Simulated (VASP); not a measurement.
Here is a VASP 6.6.1 calculation.

INCAR

```
SYSTEM = BAs
PREC = Accurate ; ENCUT = 600
EDIFF = 1E-8 ; ISMEAR = 0
SIGMA = 0.01 ; LREAL = .FALSE.
LASPH = .TRUE. ; NELM = 60
ALGO = Normal ; ISIF = 3
LWAVE = .FALSE. ; LCHARG = .FALSE.
GGA = PE ; NBANDS = 11
IBRION = 6 ; NFREE = 2
POTIM = 0.015 ; NSW = 1
```

KPOINTS

```
regular mesh
0
G
  10 10 10
  0 0 0
```

The input POSCAR:

```
BAs
1.0
    0.0000000000      2.3184663821      2.3184663821
    2.3184663821      0.0000000000      2.3184663821
    2.3184663821      2.3184663821      0.0000000000
B As
1 1
Direct
    0.0000000000      0.0000000000      0.0000000000
    0.7500000000      0.7500000000      0.7500000000
```

Potentials or basis: VASP PAW PBE potentials, release 64 (B, As).

Run with:

```bash
$ cat potpaw_PBE.64/B/POTCAR potpaw_PBE.64/As/POTCAR > POTCAR
$ mpirun -np 1 vasp_std > vasp.out
```

(1) What does it give for the elastic constants C11, C12, C44?

(2) Estimate the Voigt bulk modulus.

(3) What does it give for the highest phonon frequency at Γ, LO-TO splitting left out?

Answers

(1) 353, 132, 176 GPa.

(2) 206 GPa.

(3) 760 cm⁻¹.

On the elastic constants: the cell is under a pressure of 19.0 GPa, the mean of the first three numbers on OUTCAR's first "in kB" line. With IBRION = 6, VASP's tables follow a convention in which the nine constants of the upper-left block (C11, C12, …, C33) lack the cell's pressure, while stability, moduli and sound speeds follow from the slopes of stress against strain, which include it. So 19.0 GPa was added to those nine, and the others, such as C44, are unchanged. That makes C11 353 GPa in place of 334, and the Voigt bulk modulus 206 GPa in place of 187.

Caveat: the cell is under stress, which shifts elastic constants.

Time and hardware: the PBE elastic-constant run behind this (2 atoms in its input) took 14 min of wall time on one MPI rank of Intel Xeon 8259CL. The host was shared with other jobs, which can slow a run.
